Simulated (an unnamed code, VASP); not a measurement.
# One calculation of NaI, two programs

```
Na I
1.0
     0.00000    3.23640    3.23640
     3.23640    0.00000    3.23640
     3.23640    3.23640    0.00000
Na I
1 1
Direct
  0.00597 0.99196 0.99693
  0.51094 0.49486 0.49629
```

Alike in both runs: task single point; functional LDA; k mesh 3 × 3 × 3; no spin polarisation.

|  | VASP | unnamed code |
| --- | --- | --- |
| version | VASP 6.6.1 | unnamed code |
| potentials or method | VASP PAW LDA potentials, release 64 (Na_pv, I), cutoff 500 eV | plane waves, PAW |
| occupations | gaussian, width 0.01 eV | fixed |
| valence electrons in the cell | 14 | 26 |

VASP gave:

```
pressure (GPa)                     : -1.3
rms of the force components (eV/Å) : 0.012
```

Problem. What did the unnamed code give for the same quantities?

Solution. Pressure (GPa): -1.3; rms of the force components (eV/Å): 0.011.

LDA's correlation is that of Perdew and Zunger in VASP and of Perdew and Wang (1992) in the unnamed code. Atom by atom the forces differ by 0.000 eV/Å (rms over components). VASP's potentials hold 14 valence electrons a cell and the unnamed code's 26, so a difference there can come from the potentials and not from the codes. The unnamed code's warnings: stress scf threshold loose.

The k mesh is coarse, so the values compare programs but aren't converged. Spin-orbit coupling is off throughout.
